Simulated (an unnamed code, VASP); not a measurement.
KLu2Al3 in VASP and in the unnamed code

File INCAR:

```
  PREC = Accurate
  ENCUT = 600
  EDIFF = 1E-7
  ISMEAR = 0
  SIGMA = 0.1
  LREAL = False
  LASPH = True
  NELM = 120
  ALGO = Normal
  ISIF = 3
  LWAVE = False
  LCHARG = False
  GGA = PE
  IBRION = 2
  NSW = 90
  EDIFFG = -0.04
  GGA_COMPAT = False
  NELMIN = 4
```

The input KPOINTS:

```
regular mesh
0
Gamma
  6 6 4
```

Contents of POSCAR:

```
KLu2Al3
1.0
    5.6646374600      0.0000000000      0.0000000000
   -2.8323187300      4.9057199400      0.0000000000
    0.0000000000      0.0000000000      4.6019456800
K Lu Al
1 2 3
Direct
    0.0000000000      0.0000000000      0.0000000000
    0.3333333300      0.6666666700      0.0000000000
    0.6666666700      0.3333333300      0.0000000000
    0.5000000000      0.0000000000      0.5000000000
    0.5000000000      0.5000000000      0.5000000000
    0.0000000000      0.5000000000      0.5000000000
```

Input for the unnamed code:

```yaml
crystal:
  lattice:
    - [5.66463746, 0.0, 0.0]
    - [-2.83231873, 4.90571994, 0.0]
    - [0.0, 0.0, 4.60194568]
  atoms:
    - { symbol: K, position: [0.0, 0.0, 0.0] }
    - { symbol: Lu, position: [0.33333333, 0.66666667, 0.0] }
    - { symbol: Lu, position: [0.66666667, 0.33333333, 0.0] }
    - { symbol: Al, position: [0.5, 0.0, 0.5] }
    - { symbol: Al, position: [0.5, 0.5, 0.5] }
    - { symbol: Al, position: [0.0, 0.5, 0.5] }
basis:
  ecutwfc: 420
kpoints:
  mp_grid: { grid: [6, 6, 4] }
hamiltonian:
  xc: pbe
scf:
  occupations: { method: gaussian, width: 0.1 }
  lower_state_search: "off"
output:
  forces: true
  stress: true
  eigenvalues: true
relax:
  adjacent_minimum: "off"
  f_tol: 0.04
  max_steps: 70
  cell: { stress_tol: 0.4 }
```

Change from the starting cell: species swapped into the LaAl2Ag3 type (P6/mmm, No. 191).

Alike in both runs: task relaxation of cell and atoms; functional PBE; k mesh 6 × 6 × 4; occupations gaussian, width 0.1 eV; no spin polarisation.

|  | VASP | unnamed code |
| --- | --- | --- |
| version | VASP 6.6.1 | unnamed code |
| potentials or method | VASP PAW PBE potentials, release 64 (K_sv, Lu, Al) | scalar-relativistic, plane waves, PAW |
| plane-wave cutoff (eV) | 600 | 420 |
| valence electrons in the cell | 68 | 68 |

VASP gave:

```
gap on the k mesh at the Fermi level, each at its own relaxed structure (eV)  : none
relaxed volume (Å³/atom)                                                      : 27.30
relaxed length of the cell vector where the two differ most in proportion (Å) : 6.178
```

Q: Estimate the unnamed code's values.

A: gap on the k mesh at the Fermi level, each at its own relaxed structure (eV): none; relaxed volume (Å³/atom): 27.01; relaxed length of the cell vector where the two differ most in proportion (Å): 6.147.

A gap of «none» marks a metal or a gap that the smearing closes.

Neither program's run includes spin-orbit coupling. Noted on VASP's run: the volume moved by over 15 %.

Run times:

- unnamed code: 101 s of wall time on 1 thread of an Arm Neoverse N1, started by `dft run input.yaml --threads 1 --pin off --max-ram 2560MiB --backend cpu --events-out ev --progress --plain --runs-dir out`.

Each time is that of a single run on a shared host, so it is rough. The unnamed code's time covers its whole relaxation, of 5 steps. The unnamed code was a development build.
